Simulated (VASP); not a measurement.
# CdSe (F-43m) in VASP: phonons with PBE+D3(BJ)

Aim: the phonons of CdSe with PBE+D3(BJ).

Program: VASP 6.6.1. These are calculated values, not measurements. Logs are shortened: lines on timing, memory, paths and dates and some standing lists are left out, and cuts for length are marked.

## 1. The cell of the first run

The structure is cubic, space group F-43m (No. 216). The conventional cell has a = 6.112 Å, b = 6.112 Å, c = 6.112 Å, α = 90.00°, β = 90.00°, γ = 90.00°. Cd (site symmetry -43m) has 4 Se at 2.65 Å within 3.5 Å. Se (site symmetry -43m) has 4 Cd at 2.65 Å within 3.5 Å.

## 2. Phonons, PBE+D3(BJ)

INCAR

```
SYSTEM = CdSe
ALGO = Normal
EDIFF = 1E-8
ENCUT = 500
GGA = PE
GGA_COMPAT = .False.
IBRION = 6
ISIF = 2
ISMEAR = 0
IVDW = 12
LASPH = .True.
LCHARG = .False.
LREAL = .False.
LWAVE = .False.
NELM = 120
NFREE = 2
NSW = 1
POTIM = 0.015
PREC = Accurate
SIGMA = 0.01
```

KPOINTS

```
k-points
0
Gamma
  10 10 10
  0 0 0
```

POSCAR

```
CdSe
1.0
    0.0000000000      3.0558299211      3.0558299211
    3.0558299211      0.0000000000      3.0558299211
    3.0558299211      3.0558299211      0.0000000000
Cd Se
1 1
Direct
    0.0000000000      0.0000000000      0.0000000000
    0.7500000000      0.7500000000      0.7500000000
```

Potentials or basis: VASP PAW PBE potentials, release 64 (Cd, Se).

Started as:

```console
$ cat potpaw_PBE.64/Cd/POTCAR potpaw_PBE.64/Se/POTCAR > POTCAR
$ mpirun -np 1 vasp_std > vasp.out
```

OUTCAR:

```text
SYSTEM = CdSe
   EDIFF = 1E-8
   ENCUT = 500
   GGA = PE
   IBRION = 6
   ISIF = 2
   ISMEAR = 0
   IVDW = 12
   LASPH = .True.
   LREAL = .False.
   NELM = 120
   NFREE = 2
   NSW = 1
   POTIM = 0.015
   PREC = Accurate
 IVDW          = 12

 ion  position               nearest neighbor table
   1  0.000  0.000  0.000-   2 2.65   2 2.65   2 2.65   2 2.65
   2  0.750  0.750  0.750-   1 2.65   1 2.65   1 2.65   1 2.65

  LATTYP: Found a face centered cubic cell.
 ALAT       =     6.1116598422

  Lattice vectors:

 A1 = (   0.0000000000,   3.0558299211,   3.0558299211)
 A2 = (   3.0558299211,   0.0000000000,   3.0558299211)
 A3 = (   3.0558299211,   3.0558299211,   0.0000000000)

Analysis of symmetry for initial positions (statically):
=====================================================================
 Subroutine PRICEL returns:
 Original cell was already a primitive cell.

 Routine SETGRP: Setting up the symmetry group for a
 face centered cubic supercell.

 Subroutine GETGRP returns: Found 24 space group operations
 (whereof 24 operations were pure point group operations)
 out of a pool of 48 trial point group operations.

The static configuration has the point symmetry T_d .

Analysis of symmetry for dynamics (positions and initial velocities):
=====================================================================
 Subroutine PRICEL returns:
 Original cell was already a primitive cell.

 Routine SETGRP: Setting up the symmetry group for a
 face centered cubic supercell.

 Subroutine GETGRP returns: Found 24 space group operations
 (whereof 24 operations were pure point group operations)
 out of a pool of 48 trial point group operations.

The dynamic configuration has the point symmetry T_d .

 Subroutine INISYM returns: Found 24 space group operations
 (whereof 24 operations are pure point group operations),
 and found     1 'primitive' translations

----------------------------------------------------------------------------------------

                                     Primitive cell

  volume of cell :      57.0713

  direct lattice vectors                    reciprocal lattice vectors
     0.000000000  3.055829921  3.055829921    -0.163621672  0.163621672  0.163621672
     3.055829921  0.000000000  3.055829921     0.163621672 -0.163621672  0.163621672
     3.055829921  3.055829921  0.000000000     0.163621672  0.163621672 -0.163621672

  length of vectors
     4.321596119  4.321596119  4.321596119     0.283401049  0.283401049  0.283401049

  position of ions in fractional coordinates (direct lattice)
     0.000000000  0.000000000  0.000000000
     0.750000000  0.750000000  0.750000000

  ion indices of the primitive-cell ions
   primitive index   ion index
                 1           1
                 2           2

----------------------------------------------------------------------------------------

 KPOINTS: k-points

Automatic generation of k-mesh.
 Grid dimensions read from file:
 generate k-points for:   10   10   10

 Generating k-lattice:

  Cartesian coordinates                     Fractional coordinates (reciprocal lattice)
    -0.016362167  0.016362167  0.016362167     0.100000000  0.000000000  0.000000000
     0.016362167 -0.016362167  0.016362167     0.000000000  0.100000000  0.000000000
     0.016362167  0.016362167 -0.016362167     0.000000000  0.000000000  0.100000000

  Length of vectors
     0.028340105  0.028340105  0.028340105

  Shift w.r.t. Gamma in fractional coordinates (k-lattice)
     0.000000000  0.000000000  0.000000000

 Subroutine IBZKPT returns following result:
 ===========================================

 Found     47 irreducible k-points:

 Following reciprocal coordinates:
            Coordinates               Weight
  0.000000  0.000000  0.000000      1.000000
  0.100000  0.000000  0.000000      8.000000
  0.200000  0.000000  0.000000      8.000000
  0.300000  0.000000  0.000000      8.000000
  0.400000  0.000000  0.000000      8.000000
  0.500000  0.000000  0.000000      4.000000
[... 16 lines left out ...]
  0.300000  0.300000  0.000000      6.000000
  0.400000  0.300000  0.000000     24.000000
 [... further k-points ...]
   k-points           NKPTS =     47   k-points in BZ     NKDIM =     47   number of bands    NBANDS=     13
   number of dos      NEDOS =    301   number of ions     NIONS =      2
   total plane-waves  NPLWV =  32768
   dimension x,y,z NGX =    32 NGY =   32 NGZ =   32
   dimension x,y,z NGXF=    64 NGYF=   64 NGZF=   64
   ions per type =               1   1
   NGX,Y,Z   is equivalent  to a cutoff of  12.31, 12.31, 12.31 a.u.
   NGXF,Y,Z  is equivalent  to a cutoff of  24.62, 24.62, 24.62 a.u.
 SYSTEM =  CdSe
   PREC   = accura    normal or accurate (medium, high low for compatibility)
   ISTART =      0    job   : 0-new  1-cont  2-samecut
   ICHARG =      2    charge: 1-file 2-atom 10-const
   ISPIN  =      1    spin polarized calculation?
   LNONCOLLINEAR =      F non collinear calculations
   LSORBIT =      F    spin-orbit coupling
   LASPH  =      T    aspherical Exc in radial PAW
   ENCUT  =  500.0 eV  36.75 Ry    6.06 a.u.   7.88  7.88  7.88*2*pi/ulx,y,z
   NELM   =    120;   NELMIN=  2; NELMDL= -5     # of ELM steps
   EDIFF  = 0.1E-07   stopping-criterion for ELM
   LREAL  =      F    real-space projection
   EDIFFG = 0.1E-06   stopping-criterion for IOM
   NSW    =     61    number of steps for IOM
   IBRION =      6    ionic relax: 0-MD 1-quasi-New 2-CG
   NFREE  =      2    steps in history (QN), initial steepest desc. (CG)
   ISIF   =      2    stress and relaxation
   ISYM   =      2    0-nonsym 1-usesym 2-fastsym
   POTIM  = 0.0150    time-step for ionic-motion
   TEBEG  =    0.0;   TEEND  =   0.0 temperature during run
   PSTRESS=    0.0 pullay stress
   NELECT =      18.0000    total number of electrons
   NUPDOWN=      -1.0000    fix difference up-down
   EMIN   =  10.00;   EMAX   =-10.00  energy-range for DOS
   EFERMI =   0.00;   METHOD = LEGACY
   ISMEAR =     0;   SIGMA  =   0.01  broadening in eV -4-tet -1-fermi 0-gaus
   EFERMI_NEDOS =   21; number of points for ismear=-14 and -15
   IALGO  =     38    algorithm
   IMIX   =      4    mixing-type and parameters
     AMIX     =   0.40;   BMIX     =  1.00
     AMIX_MAG =   1.60;   BMIX_MAG =  1.00
  volume/ion in A,a.u.               =      28.54       192.57
  Fermi-wavevector in a.u.,A,eV,Ry     =   1.114362  2.105840 16.895766  1.241804
  Thomas-Fermi vector in A             =   2.250957
   LORBIT       =      0    0 simple, 1 ext, 2 COOP (PROOUT), +10 PAW based schemes
   GGA     = PE    functional components
   LHFCALC =     F    Hartree Fock is set to
   AEXX    =    0.0000 exact exchange contribution
   IVDW    =    12    specifies the selected vdW correction
   LEPSILON=     F    determine dielectric tensor
   LRPA    =     F    only Hartree local field effects (RPA)
 finite differences with symmetry
 non-spin polarized calculation
 Gauss-broadening in eV      SIGMA  =   0.01
  energy-cutoff  :      500.00
  volume of cell :       57.07
 maximum number of plane-waves:      1467
   NGX = 15   NGY = 15   NGZ = 15

--------------------------------------- Ionic step        1  -------------------------------------------

 number of electron      18.0000006 magnetization

 Free energy of the ion-electron system (eV)
  ---------------------------------------------------
  ext. energy  EPLUGINS =         0.00000000
  ---------------------------------------------------
  free energy    TOTEN  =        -5.48117282 eV

  energy without entropy =       -5.48117282  energy(sigma->0) =       -5.48117282

------------------------ aborting loop because EDIFF is reached ----------------------------------------

 Edisp (eV)   -0.62706

 E8    (eV) :    -0.2679

  FORCE on cell =-STRESS in cart. coord.  units (eV):
  Direction    XX          YY          ZZ          XY          YZ          ZX
  --------------------------------------------------------------------------------------
  -------------------------------------------------------------------------------------
  Total       0.10442     0.10442     0.10442     0.00000    -0.00000    -0.00000
  in kB       2.93143     2.93143     2.93143     0.00000    -0.00000    -0.00000
  external pressure =        2.93 kB  Pullay stress =        0.00 kB
[... 141 lines left out ...]
  energy  without entropy=       -6.1076875945  energy(sigma->0) =       -6.10768759

--------------------------------------- Ionic step        5  -------------------------------------------

 number of electron      18.0000006 magnetization

 Free energy of the ion-electron system (eV)
  ---------------------------------------------------
  ext. energy  EPLUGINS =         0.00000000
  ---------------------------------------------------
  free energy    TOTEN  =        -5.48062470 eV

  energy without entropy =       -5.48062470  energy(sigma->0) =       -5.48062470

 E-fermi :   0.8926     XC(G=0):  -8.8202

 val. band max:        0.8358879722   @ k =   0.0000   0.0000   0.0000
 cond. band min:       1.4076261461   @ k =   0.0000   0.0000   0.0000
 fundamental gap:      0.5717381739
 Fermi energy:         0.8926103994

 k-point     1 :       0.0000    0.0000    0.0000
  band No.  band energies     occupation
      1     -11.6863      2.00000
      2      -7.0668      2.00000
      3      -7.0584      2.00000
      4      -7.0502      2.00000
      5      -6.6993      2.00000
      6      -6.6992      2.00000
      7       0.8189      2.00000
      8       0.8278      2.00000
      9       0.8359      2.00000
     10       1.4076      0.00000
     11       6.7551      0.00000
     12       6.7630      0.00000
     13       6.7719      0.00000
[... 353 lines left out ...]
 k-point    24 :       0.4000    0.3000    0.0000
  band No.  band energies     occupation
      1     -11.3057      2.00000
      2      -6.8992      2.00000
      3      -6.8725      2.00000
      4      -6.8255      2.00000
      5      -6.6563      2.00000
      6      -6.5357      2.00000
      7      -2.6255      2.00000
      8      -0.7857      2.00000
      9      -0.6162      2.00000
     10       4.4312      0.00000
     11       4.8867      0.00000
     12       8.3727      0.00000
     13       9.3870      0.00000

 [... further k-points ...]

------------------------ aborting loop because EDIFF is reached ----------------------------------------

 Edisp (eV)   -0.62706

 E8    (eV) :    -0.2679

  FORCE on cell =-STRESS in cart. coord.  units (eV):
  Direction    XX          YY          ZZ          XY          YZ          ZX
  --------------------------------------------------------------------------------------
  -------------------------------------------------------------------------------------
  Total       0.10568     0.10759     0.10759     0.00000    -0.09953     0.00000
  in kB       2.96681     3.02035     3.02035     0.00000    -2.79400     0.00000
  external pressure =        3.00 kB  Pullay stress =        0.00 kB
[... 17 lines left out ...]
  FREE ENERGIE OF THE ION-ELECTRON SYSTEM (eV)
  ---------------------------------------------------
  free  energy   TOTEN  =        -6.1076876037 eV

  energy  without entropy=       -6.1076876037  energy(sigma->0) =       -6.10768760

 INTERNAL STRAIN TENSORS FROM DISPLACED ATOMS
 ============================================

 INTERNAL STRAIN TENSOR FOR ION    1 for displacements in x,y,z  (eV/Angst):
          X           Y           Z          XY          YZ          ZX
  --------------------------------------------------------------------------------
  x    -0.00000     0.00000     0.00000     0.00000    -6.63480     0.00000
  y     0.00000    -0.00000     0.00000     0.00000     0.00000    -6.63480
  z     0.00000     0.00000    -0.00000    -6.63480     0.00000     0.00000

 INTERNAL STRAIN TENSOR FOR ION    2 for displacements in x,y,z  (eV/Angst):
          X           Y           Z          XY          YZ          ZX
  --------------------------------------------------------------------------------
  x     0.00000     0.00000     0.00000     0.00000     6.63415     0.00000
  y    -0.00000    -0.00000    -0.00000     0.00000     0.00000     6.63415
  z     0.00000     0.00000     0.00000     6.63415     0.00000     0.00000

 Eigenvectors and eigenvalues of the dynamical matrix
 ----------------------------------------------------

   1 f  =    5.057881 THz    31.779603 2PiTHz  168.712747 cm-1    20.917705 meV
             X         Y         Z           dx          dy          dz
      0.000000  0.000000  0.000000     0.281291   -0.578091    0.000000
      4.583745  4.583745  4.583745    -0.335134    0.688746    0.000000

   2 f  =    5.057881 THz    31.779603 2PiTHz  168.712747 cm-1    20.917705 meV
             X         Y         Z           dx          dy          dz
      0.000000  0.000000  0.000000     0.000000    0.000000   -0.642895
      4.583745  4.583745  4.583745     0.000000   -0.000000    0.765954
[... 11 lines left out ...]
   5 f/i=    0.003658 THz     0.022982 2PiTHz    0.122010 cm-1     0.015127 meV
             X         Y         Z           dx          dy          dz
      0.000000  0.000000  0.000000    -0.560488    0.517055    0.072071
      4.583745  4.583745  4.583745    -0.470439    0.433984    0.060492

   6 f/i=    0.003658 THz     0.022982 2PiTHz    0.122010 cm-1     0.015127 meV
             X         Y         Z           dx          dy          dz
      0.000000  0.000000  0.000000    -0.029267    0.074455   -0.761765
      4.583745  4.583745  4.583745    -0.024565    0.062493   -0.639379

 ELASTIC MODULI CONTR FROM IONIC RELAXATION (kBar)
 Direction    XX          YY          ZZ          XY          YZ          ZX
 --------------------------------------------------------------------------------
 XX          -0.0000     -0.0000     -0.0000     -0.0000     -0.0000      0.0000
 YY          -0.0000     -0.0000     -0.0000     -0.0000     -0.0000      0.0000
 ZZ          -0.0000     -0.0000     -0.0000     -0.0000     -0.0000      0.0000
 XY          -0.0000     -0.0000     -0.0000   -254.4595      0.0000      0.0000
 YZ          -0.0000     -0.0000     -0.0000      0.0000   -254.4595      0.0000
 ZX           0.0000      0.0000      0.0000      0.0000      0.0000   -254.4595
 --------------------------------------------------------------------------------
```

Run time: 1.9 min. Hardware: 1 thread of Intel Xeon 8481C, shared host; peak memory 0.35 GiB.

Results:

* Highest phonon frequency at Γ, LO-TO splitting left out: 169 cm⁻¹
* Dispersion energy per atom: -0.314 eV

Phonon frequencies in cm⁻¹ (negative: imaginary):
| q point | frequencies |
| --- | --- |
| (0.000, 0.000, 0.000) | 0 0 0 169 169 169 |
